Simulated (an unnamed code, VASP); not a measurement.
**One calculation of CdS, two programs**

```
Cd S
1.0
     4.19682    0.00000    0.00000
    -2.09841    3.63455    0.00000
     0.00000    0.00000    6.82972
Cd S
2 2
Direct
  0.66667 0.33333 0.50023
  0.33333 0.66667 0.00023
  0.66667 0.33333 0.87677
  0.33333 0.66667 0.37677
```

Alike in both runs: functional PBE; k mesh 9 × 9 × 4; occupations gaussian, width 0.02 eV; no spin polarisation.

The unnamed code relaxed the structure, and its values are those at the end. VASP's run is a single point on that final structure, the one shown.

```csv
,VASP,unnamed code
version,VASP 6.6.1,unnamed code
potentials or method,"VASP PAW PBE potentials, release 64 (Cd, S)","scalar-relativistic, plane waves, PAW"
plane-wave cutoff (eV),500,420
valence electrons in the cell,36,52
```

VASP gave:

| Property | Result |
| --- | --- |
| gap on the k mesh at the Fermi level (eV) | 1.11 |
| least direct gap on the mesh (eV) | 1.11 |
| pressure (GPa) | 0.3 |

What did the unnamed code give for the same quantities?

gap on the k mesh at the Fermi level (eV): 1.11; least direct gap on the mesh (eV): 1.11; pressure (GPa): 0.0.

VASP's potentials hold 36 valence electrons a cell and the unnamed code's 52, so a difference there can come from the potentials and not from the codes.

Cost of the runs:

- unnamed code: 8.6 s of wall time on 4 threads of an AMD EPYC 7R43 (Zen 3), started by `dft run input.yaml --threads 4 --pin off --max-ram 10240MiB --backend cpu --events-out ev --progress --plain --runs-dir out`.

Each time is that of a single run on a host shared with other jobs, which can slow it. The unnamed code's time covers its whole relaxation, of 4 steps. The unnamed code was a development build.
